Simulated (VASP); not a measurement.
Wanted: the native input for a VASP 6.6.1 run.

```yaml
Task: single point
Functional: PBE
Potentials_or_basis: VASP PAW PBE potentials, release 64 (Zr_sv, S)
Cutoff: 520 eV
k_mesh: 12 × 12 × 6
Occupations: gaussian, width 0.1 eV
Spin: no spin polarisation
Dipole_correction: no
Further_INCAR_settings: ALGO = Normal; EDIFF = 1e-06; NBANDS = 29
```

The structure of Zr2S3 lies in POSCAR:

```
Zr2S3
1.0
    4.6022672579     -1.7280559296      0.0014381173
    4.6022672579      1.7280559296      0.0014381173
   -2.5286816529      0.0000000000      6.1942305625
Zr S
2 3
Direct
    0.3383081614      0.3383081614      0.4907726425
    0.1612419065      0.1612419065      0.8827722986
    0.4590326883      0.4590326883      0.9007534938
    0.6406565759      0.6406565759      0.5712992210
    0.8109875366      0.8109875366      0.1972758055
```

These files were run (other wordings do the same):

INCAR

```
ALGO = Normal
EDIFF = 1E-6
ENCUT = 520
GGA = PE
ISIF = 2
ISMEAR = 0
LASPH = True
LCHARG = True
LELF = True
LREAL = False
LVHAR = True
LWAVE = False
NBANDS = 29
NELM = 100
PREC = Accurate
SIGMA = 0.1
```

KPOINTS

```
k-points
0
Gamma
  12 12 6
```

Potentials or basis: VASP PAW PBE potentials, release 64 (Zr_sv, S).

Launch:

```bash
$ cat potpaw_PBE.64/Zr_sv/POTCAR potpaw_PBE.64/S/POTCAR > POTCAR
$ mpirun -np 1 vasp_std > vasp.out
```

It gave:

```yaml
Pressure: 0.0 GPa
Largest_force: 0.008 eV/Å
Band_gap_on_the_k_mesh: zero (bands 21 and 22 overlap by 0.18 eV)
```

It took 13 min on 1 thread of Intel(R) Xeon(R) Platinum 8488C (Sapphire Rapids) (shared host), peak memory 0.67 GiB.
